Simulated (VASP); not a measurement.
# Mg4C in VASP: notebook

Mg4C is run at these levels: LDA; tasks: single point, relaxation of the atoms.

Everything below comes from runs of VASP 6.6.1. Logs are shortened: lines on timing, memory, paths and dates and some standing lists are left out, and cuts for length are marked.

## 1. The cell of the first run

The cell holds a slab with vacuum, 5 atoms: a = 3.147 Å, b = 3.147 Å, c = 23.061 Å, α = 90.00°, β = 90.00°, γ = 120.00°.

## 2. Single point, LDA

Contents of INCAR:

```
SYSTEM = Mg4C
PREC = Accurate ; ENCUT = 520
EDIFF = 1E-6 ; ISMEAR = 0
SIGMA = 0.1 ; LREAL = .FALSE.
LASPH = .TRUE. ; NELM = 80
ALGO = Normal ; ISIF = 2
LWAVE = .FALSE. ; LCHARG = .FALSE.
LDIPOL = .TRUE. ; IDIPOL = 3
DIPOL = 0.5 0.5 0.388 ; NBANDS = 14
```

Contents of KPOINTS:

```
Automatic mesh
0
G
  9 9 1
  0 0 0
```

Contents of POSCAR:

```
Mg4C
1.0
    3.1466128692      0.0000000000      0.0000000000
   -1.5733064346      2.7250466806      0.0000000000
    0.0000000000      0.0000000000     23.0605951812
Mg C
4 1
Direct
    0.6666666667      0.3333333333      0.1734560608
    0.3333333333      0.6666666667      0.2827092830
    0.6666666667      0.3333333333      0.3902185408
    0.3333333333      0.6666666667      0.5013138252
    0.3333333333      0.6666666667      0.5930789043
```

Potentials or basis: VASP PAW LDA potentials, release 64 (Mg, C).

The run is started by

```console
$ cat potpaw_LDA.64/Mg/POTCAR potpaw_LDA.64/C/POTCAR > POTCAR
$ mpirun -np 1 vasp_std > vasp.out
```

OUTCAR:

```text
SYSTEM = Mg4C
   PREC = Accurate
   ENCUT = 520
   EDIFF = 1E-6
   ISMEAR = 0
   LREAL = .FALSE.
   LASPH = .TRUE.
   NELM = 80
   ISIF = 2

 ion  position               nearest neighbor table
   1  0.667  0.333  0.173-   2 3.11   2 3.11   2 3.11
   2  0.333  0.667  0.283-   3 3.07   3 3.07   3 3.07   1 3.11   1 3.11   1 3.11
   3  0.667  0.333  0.390-   2 3.07   2 3.07   2 3.07   4 3.14   4 3.14   4 3.14
   4  0.333  0.667  0.501-   5 2.12   3 3.14   3 3.14   3 3.14
   5  0.333  0.667  0.593-   4 2.12

  LATTYP: Found a hexagonal cell.
 ALAT       =     3.1466128692
 C/A-ratio  =     7.3287042734

  Lattice vectors:

 A1 = (   3.1466128692,   0.0000000000,   0.0000000000)
 A2 = (  -1.5733064346,   2.7250466806,   0.0000000000)
 A3 = (   0.0000000000,   0.0000000000,  23.0605951812)

Analysis of symmetry for initial positions (statically):
=====================================================================
 Subroutine PRICEL returns:
 Original cell was already a primitive cell.

 Routine SETGRP: Setting up the symmetry group for a
 hexagonal supercell.

 Subroutine GETGRP returns: Found  6 space group operations
 (whereof  6 operations were pure point group operations)
 out of a pool of 24 trial point group operations.

The static configuration has the point symmetry C_3v.

Analysis of symmetry for dynamics (positions and initial velocities):
=====================================================================
 Subroutine PRICEL returns:
 Original cell was already a primitive cell.

 Routine SETGRP: Setting up the symmetry group for a
 hexagonal supercell.

 Subroutine GETGRP returns: Found  6 space group operations
 (whereof  6 operations were pure point group operations)
 out of a pool of 24 trial point group operations.

The dynamic configuration has the point symmetry C_3v.

 Subroutine INISYM returns: Found  6 space group operations
 (whereof  6 operations are pure point group operations),
 and found     1 'primitive' translations

----------------------------------------------------------------------------------------

                                     Primitive cell

  volume of cell :     197.7369

  direct lattice vectors                    reciprocal lattice vectors
     3.146612869  0.000000000  0.000000000     0.317802044  0.183483095  0.000000000
    -1.573306435  2.725046681  0.000000000     0.000000000  0.366966191  0.000000000
     0.000000000  0.000000000 23.060595181     0.000000000  0.000000000  0.043364015

  length of vectors
     3.146612869  3.146612869 23.060595181     0.366966191  0.366966191  0.043364015

[... 95 lines left out ...]
  Fermi-wavevector in a.u.,A,eV,Ry     =   0.643338  1.215733  5.631234  0.413884
  Thomas-Fermi vector in A             =   1.710305
   LORBIT       =      0    0 simple, 1 ext, 2 COOP (PROOUT), +10 PAW based schemes
   GGA     = CA    functional components
   LHFCALC =     F    Hartree Fock is set to
   AEXX    =    0.0000 exact exchange contribution
   IVDW    =     0    specifies the selected vdW correction
   LEPSILON=     F    determine dielectric tensor
   LRPA    =     F    only Hartree local field effects (RPA)
 non-spin polarized calculation
 Gauss-broadening in eV      SIGMA  =   0.10
  energy-cutoff  :      520.00
  volume of cell :      197.74
 maximum number of plane-waves:      5354
 NGX is ok and might be reduce to    24

 number of electron      12.0000000 magnetization

 dipolmoment           0.000000      0.000000      0.168200 electrons x Angstroem

 Free energy of the ion-electron system (eV)
  ---------------------------------------------------
  ext. energy  EPLUGINS =         0.00000000
  ---------------------------------------------------
  free energy    TOTEN  =       -10.27290916 eV

  energy without entropy =      -10.25154889  energy(sigma->0) =      -10.26222902

 E-fermi :  -1.5630     XC(G=0):  -5.2935

 val. band max:       -1.5718992245   @ k =   0.3333   0.2222   0.0000
 cond. band min:      -1.5456178194   @ k =   0.4444   0.0000   0.0000
 fundamental gap:      0.0262814051
 Fermi energy:        -1.5630140887

 k-point     1 :       0.0000    0.0000    0.0000
  band No.  band energies     occupation
      1     -10.9579      2.00000
      2      -8.3653      2.00000
      3      -7.3934      2.00000
      4      -5.9286      2.00000
      5      -4.0466      2.00000
      6      -2.6474      2.00000
      7      -0.8117      0.00000
      8       0.7564      0.00000
      9       0.7564      0.00000
     10       1.1115      0.00000
     11       2.5821      0.00000
     12       4.1058      0.00000
     13       5.3305      0.00000
     14       6.1800      0.00000
[... 173 lines left out ...]
      1      -9.0571      2.00000
      2      -2.4526      2.00000
      3      -2.4380      2.00000
      4      -1.9585      2.00000
      5      -1.8740      1.99999
      6      -1.8674      1.99998
      7      -1.3927      0.01601
      8      -1.0766      0.00000
      9      -0.9616      0.00000
     10      -0.6775      0.00000
     11       0.4067      0.00000
     12       0.8486      0.00000
     13       1.1433      0.00000
     14       2.2098      0.00000

------------------------ aborting loop because EDIFF is reached ----------------------------------------

 vacuum level on the upper side and lower side of the slab       (xc-potential included)         1.573        -1.922

  FORCE on cell =-STRESS in cart. coord.  units (eV):
  Direction    XX          YY          ZZ          XY          YZ          ZX
  --------------------------------------------------------------------------------------
  -------------------------------------------------------------------------------------
  Total       -2.9264949     -2.9264949      0.1128440      0.0000000      0.0000000     -0.0000000
  in kB      -23.7121306    -23.7121306      0.9143263      0.0000000      0.0000000     -0.0000000
  external PRESSURE =     -15.5033116 kB  Pullay stress =       0.0000000 kB

 VOLUME and BASIS-vectors are now :
 -----------------------------------------------------------------------------
  energy-cutoff  :      520.00
  volume of cell :      197.74
      direct lattice vectors                 reciprocal lattice vectors
     3.146612869  0.000000000  0.000000000     0.317802044  0.183483095  0.000000000
    -1.573306435  2.725046681  0.000000000     0.000000000  0.366966191  0.000000000
     0.000000000  0.000000000 23.060595181     0.000000000  0.000000000  0.043364015

 POSITION                                       TOTAL-FORCE (eV/Angst)
 -----------------------------------------------------------------------------------
      1.57331      0.90835      4.00000         0.000000     -0.000000     -0.031043
     -0.00000      1.81670      6.51944         0.000000      0.000000     -0.001888
      1.57331      0.90835      8.99867         0.000000     -0.000000      0.044329
     -0.00000      1.81670     11.56060         0.000000     -0.000000      0.000092
     -0.00000      1.81670     13.67675        -0.000000      0.000000     -0.011490
 -----------------------------------------------------------------------------------
    total drift:                                0.000000     -0.000000      0.000090

  FREE ENERGIE OF THE ION-ELECTRON SYSTEM (eV)
  ---------------------------------------------------
  free  energy   TOTEN  =       -10.2729091588 eV

  energy  without entropy=      -10.2515488910  energy(sigma->0) =      -10.26222902

 vacuum level on the upper side and lower side of the slab         5.697         2.102
```

It took 1.9 min on 1 thread of AMD EPYC 7R13, shared host; peak memory 0.25 GiB.

What came out:

| Property | Result |
| --- | --- |
| Free energy | -10.2729 eV |
| Largest force | 0.044 eV/Å |
| Band gap on the k mesh | zero (bands 6 and 7 overlap by 0.03 eV) |

Forces on the atoms (eV/Å):
```
Mg   0.000  0.000 -0.031
Mg   0.000  0.000 -0.002
Mg   0.000  0.000  0.044
Mg   0.000  0.000  0.000
C    0.000  0.000 -0.011
```

## 3. Single point, LDA

Contents of INCAR:

```
PREC = Accurate
ENCUT = 520
EDIFF = 1E-6
ISMEAR = 0
SIGMA = 0.1
LREAL = False
LASPH = True
NELM = 80
ALGO = Normal
ISIF = 2
LWAVE = False
LCHARG = False
LDIPOL = True
IDIPOL = 3
DIPOL = 0.5 0.5 0.379
NBANDS = 14
```

Contents of KPOINTS:

```
Automatic mesh
0
Gamma
  9 9 1
```

Edit POSCAR of step 2 so:

```diff
@@ -12,2 +12,2 @@
     0.3333333333      0.6666666667      0.5013138252
-    0.3333333333      0.6666666667      0.5930789043
+    0.6666666667      1.3333333333      0.5467622185
```

Potentials or basis: VASP PAW LDA potentials, release 64 (Mg, C).

The run is started by

```console
$ cat potpaw_LDA.64/Mg/POTCAR potpaw_LDA.64/C/POTCAR > POTCAR
$ mpirun -np 1 vasp_std > vasp.out
```

OUTCAR:

```text
PREC = Accurate
   ENCUT = 520
   EDIFF = 1E-6
   ISMEAR = 0
   LREAL = False
   LASPH = True
   NELM = 80
   ISIF = 2

 ion  position               nearest neighbor table
   1  0.667  0.333  0.173-   2 3.11   2 3.11   2 3.11
   2  0.333  0.667  0.283-   3 3.07   3 3.07   3 3.07   1 3.11   1 3.11   1 3.11
   3  0.667  0.333  0.390-   2 3.07   2 3.07   2 3.07   4 3.14   4 3.14   4 3.14
   4  0.333  0.667  0.501-   5 2.10   5 2.10   5 2.10   3 3.14   3 3.14   3 3.14
   5  0.667  0.333  0.547-   4 2.10   4 2.10   4 2.10

  LATTYP: Found a hexagonal cell.
 ALAT       =     3.1466128692
 C/A-ratio  =     7.3287042734

  Lattice vectors:

 A1 = (   3.1466128692,   0.0000000000,   0.0000000000)
 A2 = (  -1.5733064346,   2.7250466806,   0.0000000000)
 A3 = (   0.0000000000,   0.0000000000,  23.0605951812)

Analysis of symmetry for initial positions (statically):
=====================================================================
 Subroutine PRICEL returns:
 Original cell was already a primitive cell.

 Routine SETGRP: Setting up the symmetry group for a
 hexagonal supercell.

 Subroutine GETGRP returns: Found  6 space group operations
 (whereof  6 operations were pure point group operations)
 out of a pool of 24 trial point group operations.

The static configuration has the point symmetry C_3v.

Analysis of symmetry for dynamics (positions and initial velocities):
=====================================================================
 Subroutine PRICEL returns:
 Original cell was already a primitive cell.

 Routine SETGRP: Setting up the symmetry group for a
 hexagonal supercell.

 Subroutine GETGRP returns: Found  6 space group operations
 (whereof  6 operations were pure point group operations)
 out of a pool of 24 trial point group operations.

The dynamic configuration has the point symmetry C_3v.

 Subroutine INISYM returns: Found  6 space group operations
 (whereof  6 operations are pure point group operations),
 and found     1 'primitive' translations

----------------------------------------------------------------------------------------

                                     Primitive cell

  volume of cell :     197.7369

  direct lattice vectors                    reciprocal lattice vectors
     3.146612869  0.000000000  0.000000000     0.317802044  0.183483095  0.000000000
    -1.573306435  2.725046681  0.000000000     0.000000000  0.366966191  0.000000000
     0.000000000  0.000000000 23.060595181     0.000000000  0.000000000  0.043364015

  length of vectors
     3.146612869  3.146612869 23.060595181     0.366966191  0.366966191  0.043364015

  position of ions in fractional coordinates (direct lattice)
     0.666666667  0.333333333  0.173456061
     0.333333333  0.666666667  0.282709283
     0.666666667  0.333333333  0.390218541
     0.333333333  0.666666667  0.501313825
     0.666666667  0.333333333  0.546762218

  ion indices of the primitive-cell ions
   primitive index   ion index
                 1           1
                 2           2
                 3           3
                 4           4
                 5           5

----------------------------------------------------------------------------------------

 KPOINTS: Automatic mesh

Automatic generation of k-mesh.
 Grid dimensions read from file:
 generate k-points for:    9    9    1

 Generating k-lattice:

  Cartesian coordinates                     Fractional coordinates (reciprocal lattice)
     0.035311338  0.020387011  0.000000000     0.111111111 -0.000000000  0.000000000
[... 43 lines left out ...]
   LASPH  =      T    aspherical Exc in radial PAW
   ENCUT  =  520.0 eV  38.22 Ry    6.18 a.u.   5.85  5.85 42.88*2*pi/ulx,y,z
   NELM   =     80;   NELMIN=  2; NELMDL= -5     # of ELM steps
   EDIFF  = 0.1E-05   stopping-criterion for ELM
   LREAL  =      F    real-space projection
   EDIFFG = 0.1E-04   stopping-criterion for IOM
   NSW    =      0    number of steps for IOM
   IBRION =     -1    ionic relax: 0-MD 1-quasi-New 2-CG
   NFREE  =      0    steps in history (QN), initial steepest desc. (CG)
   ISIF   =      2    stress and relaxation
   ISYM   =      2    0-nonsym 1-usesym 2-fastsym
   POTIM  = 0.5000    time-step for ionic-motion
   TEBEG  =    0.0;   TEEND  =   0.0 temperature during run
   PSTRESS=    0.0 pullay stress
   NELECT =      12.0000    total number of electrons
   NUPDOWN=      -1.0000    fix difference up-down
   EMIN   =  10.00;   EMAX   =-10.00  energy-range for DOS
   EFERMI =   0.00;   METHOD = LEGACY
   ISMEAR =     0;   SIGMA  =   0.10  broadening in eV -4-tet -1-fermi 0-gaus
   EFERMI_NEDOS =   21; number of points for ismear=-14 and -15
   IALGO  =     38    algorithm
   IMIX   =      4    mixing-type and parameters
     AMIX     =   0.40;   BMIX     =  1.00
     AMIX_MAG =   1.60;   BMIX_MAG =  1.00
  volume/ion in A,a.u.               =      39.55       266.88
  Fermi-wavevector in a.u.,A,eV,Ry     =   0.643338  1.215733  5.631234  0.413884
  Thomas-Fermi vector in A             =   1.710305
   LORBIT       =      0    0 simple, 1 ext, 2 COOP (PROOUT), +10 PAW based schemes
   GGA     = CA    functional components
   LHFCALC =     F    Hartree Fock is set to
   AEXX    =    0.0000 exact exchange contribution
   IVDW    =     0    specifies the selected vdW correction
   LEPSILON=     F    determine dielectric tensor
   LRPA    =     F    only Hartree local field effects (RPA)
 non-spin polarized calculation
 Gauss-broadening in eV      SIGMA  =   0.10
  energy-cutoff  :      520.00
  volume of cell :      197.74
 maximum number of plane-waves:      5354
 NGX is ok and might be reduce to    24

 number of electron      12.0000000 magnetization

 dipolmoment           0.000000      0.000000      0.155145 electrons x Angstroem

 Free energy of the ion-electron system (eV)
  ---------------------------------------------------
  ext. energy  EPLUGINS =         0.00000000
  ---------------------------------------------------
  free energy    TOTEN  =       -11.98785265 eV

  energy without entropy =      -11.97348615  energy(sigma->0) =      -11.98066940

 E-fermi :  -1.7236     XC(G=0):  -5.0176

 val. band max:       -1.7700794538   @ k =   0.3333   0.2222   0.0000
 cond. band min:      -1.6491783103   @ k =   0.4444   0.1111   0.0000
 fundamental gap:      0.1209011435
 Fermi energy:        -1.7235915207

 k-point     1 :       0.0000    0.0000    0.0000
  band No.  band energies     occupation
      1     -12.0268      2.00000
      2      -8.4297      2.00000
      3      -7.2641      2.00000
      4      -5.5630      2.00000
      5      -3.7199      2.00000
      6      -2.0940      2.00000
      7      -0.2356      0.00000
      8      -0.2356      0.00000
      9       0.1569      0.00000
     10       1.9351      0.00000
     11       3.3692      0.00000
     12       4.9502      0.00000
     13       5.2504      0.00000
     14       6.8705      0.00000
[... 173 lines left out ...]
      1      -9.8451      2.00000
      2      -3.8149      2.00000
      3      -3.5816      2.00000
      4      -2.0986      2.00000
      5      -1.9739      1.99960
      6      -1.9249      1.99558
      7      -1.7718      1.50434
      8      -1.2351      0.00000
      9      -0.8892      0.00000
     10       0.2962      0.00000
     11       0.8061      0.00000
     12       1.2931      0.00000
     13       1.7190      0.00000
     14       3.0396      0.00000

------------------------ aborting loop because EDIFF is reached ----------------------------------------

 vacuum level on the upper side and lower side of the slab       (xc-potential included)         1.582        -1.711

  FORCE on cell =-STRESS in cart. coord.  units (eV):
  Direction    XX          YY          ZZ          XY          YZ          ZX
  --------------------------------------------------------------------------------------
  -------------------------------------------------------------------------------------
  Total        0.2410583      0.2410583      0.0018833     -0.0000000     -0.0000000      0.0000000
  in kB        1.9531921      1.9531921      0.0152594     -0.0000000     -0.0000000      0.0000000
  external PRESSURE =       1.3072145 kB  Pullay stress =       0.0000000 kB

 VOLUME and BASIS-vectors are now :
 -----------------------------------------------------------------------------
  energy-cutoff  :      520.00
  volume of cell :      197.74
      direct lattice vectors                 reciprocal lattice vectors
     3.146612869  0.000000000  0.000000000     0.317802044  0.183483095  0.000000000
    -1.573306435  2.725046681  0.000000000     0.000000000  0.366966191  0.000000000
     0.000000000  0.000000000 23.060595181     0.000000000  0.000000000  0.043364015

 POSITION                                       TOTAL-FORCE (eV/Angst)
 -----------------------------------------------------------------------------------
      1.57331      0.90835      4.00000         0.000000     -0.000000     -0.008462
     -0.00000      1.81670      6.51944         0.000000     -0.000000     -0.011404
      1.57331      0.90835      8.99867         0.000000      0.000000      0.064166
     -0.00000      1.81670     11.56060         0.000000     -0.000000     -0.081025
      1.57331      0.90835     12.60866        -0.000000      0.000000      0.036725
 -----------------------------------------------------------------------------------
    total drift:                               -0.000000      0.000000     -0.000264

  FREE ENERGIE OF THE ION-ELECTRON SYSTEM (eV)
  ---------------------------------------------------
  free  energy   TOTEN  =       -11.9878526510 eV

  energy  without entropy=      -11.9734861532  energy(sigma->0) =      -11.98066940

 vacuum level on the upper side and lower side of the slab         5.333         2.014
```

OSZICAR:

```text
N       E                     dE             d eps       ncg     rms          rms(c)
DAV:   1     0.287266741011E+02    0.28727E+02   -0.35416E+03   336   0.588E+02
DAV:   2    -0.859685126436E+01   -0.37324E+02   -0.34790E+02   486   0.930E+01
DAV:   3    -0.166492362208E+02   -0.80524E+01   -0.73885E+01   486   0.339E+01
[... 17 lines left out ...]
DAV:  21    -0.119878172614E+02   -0.51825E-04   -0.15431E-05   378   0.140E-02    0.713E-03
DAV:  22    -0.119878401752E+02   -0.22914E-04   -0.27623E-06   384   0.591E-03    0.400E-03
DAV:  23    -0.119878460865E+02   -0.59113E-05   -0.11761E-06   376   0.404E-03    0.306E-03
DAV:  24    -0.119878518777E+02   -0.57912E-05   -0.14539E-06   360   0.433E-03    0.883E-04
DAV:  25    -0.119878526510E+02   -0.77328E-06   -0.25243E-07   276   0.214E-03
   1 F= -.11987853E+02 E0= -.11980669E+02  d E =-.143665E-01
```

stdout:

```text
POSCAR found type information on POSCAR MgC
 POSCAR found :  2 types and       5 ions
 scaLAPACK will be used
 LDA part: xc-table for (Slater(with rela. corr.)+CA(PZ))
 , standard interpolation
 POSCAR, INCAR and KPOINTS ok, starting setup
 FFT: planning ... GRIDC
 FFT: planning ... GRID_SOFT
 FFT: planning ... GRID
 WAVECAR not read
 entering main loop
```

Wall time 2 min (1 thread of AMD EPYC 7R13, shared host); peak memory 0.25 GiB.

What came out:

```
Free energy            : -11.9879 eV
Largest force          : 0.081 eV/Å
Band gap on the k mesh : zero (bands 6 and 7 overlap by 0.15 eV)
```

Forces on the atoms (eV/Å):
```
Mg   0.000  0.000 -0.008
Mg   0.000  0.000 -0.011
Mg   0.000  0.000  0.064
Mg   0.000  0.000 -0.081
C    0.000  0.000  0.037
```

Levels at points of the mesh, in eV from the Fermi level:
| k point | band 2 | band 3 | band 4 | band 5 | band 6 | band 7 | band 8 | band 9 | band 10 | band 11 |
| --- | --- | --- | --- | --- | --- | --- | --- | --- | --- | --- |
| (0.00, 0.00, 0.00) | -6.71 | -5.54 | -3.84 | -2.00 | -0.37 | 1.49 | 1.49 | 1.88 | 3.66 | 5.09 |

(Part 1 of 2 ends here.)

The gap in the log of VASP goes by the Fermi energy; the results here count the filled bands.